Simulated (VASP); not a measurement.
ZrAg2:

```
CELL_PARAMETERS angstrom
0.00000 3.04669 3.04669
3.04669 0.00000 3.04669
3.04669 3.04669 0.00000
ATOMIC_POSITIONS crystal
Zr 0.00000 0.00000 0.00000
Ag 0.75000 0.75000 0.75000
Ag 0.25000 0.25000 0.25000
```

| Item | Value |
| --- | --- |
| Program | VASP 6.6.1 |
| Task | relaxation of cell and atoms |
| Functional | PBEsol |
| Potentials or basis | VASP PAW PBE potentials, release 64 (Zr_sv, Ag) |
| Cutoff | 500 eV |
| k mesh | 6 × 6 × 6 |
| Occupations | fermi-dirac, width 0.03 eV |
| Spin | no spin polarisation |

At the start: pressure 21.2 GPa; volume 18.85 Å³/atom.

Question: How do energy, volume and symmetry change on relaxing?

Answer: Over 18 steps the energy falls by 188.6 meV/atom and the volume is 22.18 Å³/atom (+17.7 %); space group Fm-3m (No. 225, to 0.1 Å) before and after.

The path:
| step | energy change (eV) | largest force (eV/Å) | pressure (GPa) | volume (Å³) |
| --- | --- | --- | --- | --- |
| 1 | 0.0000 | 0.0000 | 21.23 | 56.56 |
| 2 | -0.0622 | 0.0000 | -10.44 | 79.58 |
| 3 | -0.5655 | 0.0000 | -0.40 | 66.85 |
| 4 | -0.5659 | 0.0000 | -0.09 | 66.61 |
| 5 | -0.5658 | 0.0000 | 0.19 | 66.40 |
| 6 | -0.5658 | 0.0000 | 0.19 | 66.40 |
| 7 | -0.5658 | 0.0000 | 0.18 | 66.41 |
| 8 | -0.5658 | 0.0000 | 0.18 | 66.41 |
| 9 | -0.5658 | 0.0000 | 0.18 | 66.41 |
| 10 | -0.5658 | 0.0000 | 0.18 | 66.41 |
| 11 | -0.5658 | 0.0000 | 0.18 | 66.41 |
| 12 | -0.5658 | 0.0000 | 0.18 | 66.41 |
| 13 | -0.5658 | 0.0000 | 0.18 | 66.41 |
| 14 | -0.5658 | 0.0000 | 0.17 | 66.42 |
| 15 | -0.5658 | 0.0000 | 0.16 | 66.43 |
| 16 | -0.5659 | 0.0000 | 0.14 | 66.44 |
| 17 | -0.5659 | 0.0000 | 0.09 | 66.48 |
| 18 | -0.5659 | 0.0000 | 0.00 | 66.54 |

Final structure:
```
Zr Ag
1.0
     0.00000    3.21632    3.21632
     3.21632    0.00000    3.21632
     3.21632    3.21632    0.00000
Zr Ag
1 2
Direct
  0.00000 0.00000 0.00000
  0.75000 0.75000 0.75000
  0.25000 0.25000 0.25000
```

Caveat: the volume moved by over 15 % at a fixed basis, so the end points are rough; the PAW data sets were made with another functional, which shifts forces and pressure a little.

Cost: the PBEsol cell relaxation behind this (3 atoms in its input) took 3.4 min of wall time on one MPI rank of Intel Xeon 8481C. The command was `mpirun -np 1 vasp_std > vasp.out`. The host was shared with other jobs, which can slow a run.
